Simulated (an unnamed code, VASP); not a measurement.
**ZnCu2SnSe4 in VASP and in the unnamed code**

```
CELL_PARAMETERS angstrom
-2.84433 2.84433 5.71031
2.84433 -2.84433 5.71031
2.84433 2.84433 -5.71031
ATOMIC_POSITIONS crystal
Zn 0.00000 0.00000 0.00000
Cu 0.75000 0.25000 0.50000
Cu 0.25000 0.75000 0.50000
Sn 0.50000 0.50000 0.00000
Se 0.62470 0.62470 0.51789
Se 0.37530 0.89319 0.00000
Se 0.10681 0.10681 0.48211
Se 0.89319 0.37530 0.00000
```

Alike in both runs: functional r2SCAN; k mesh 7 × 7 × 7; occupations fermi-dirac, width 0.1 eV; no spin polarisation.

The unnamed code relaxed the structure, and its values are those at the end. VASP's run is a single point on that final structure, the one shown.

|  | VASP | unnamed code |
| --- | --- | --- |
| version | VASP 6.6.1 | unnamed code |
| potentials or method | VASP PAW PBE potentials, release 64 (Zn, Cu, Sn_d, Se) | PAW plane waves |
| plane-wave cutoff (eV) | 520 | 500 |
| valence electrons in the cell | 72 | 128 |

VASP gave:

* gap on the k mesh at the Fermi level (eV): none
* pressure (GPa): 0.1

Task: Which values does the unnamed code return?

Result: gap on the k mesh at the Fermi level (eV): none; pressure (GPa): 0.0.

VASP's potentials were made for PBE, not for r2SCAN. A gap of «none» marks a metal or a gap that the smearing closes. VASP's potentials hold 72 valence electrons a cell and the unnamed code's 128, so a difference there can come from the potentials and not from the codes.

Run times:

|  | VASP | unnamed code |
| --- | --- | --- |
| wall time | not given | 6.2 min |
| run on | 1 core | 2 threads |
| processor | Intel Xeon 8259CL | Intel Xeon Platinum 8259CL (Skylake/Cascade Lake) |
| launch command | `mpirun -np 1 vasp_std > vasp.out` | `dft run input.yaml --threads 2 --pin off --max-ram 5632MiB --backend cpu --events-out ev --progress --plain --runs-dir out` |

Each run was timed once on a shared host, so it is rough. The unnamed code's time covers its whole relaxation, of 5 steps. The unnamed code was a development build.
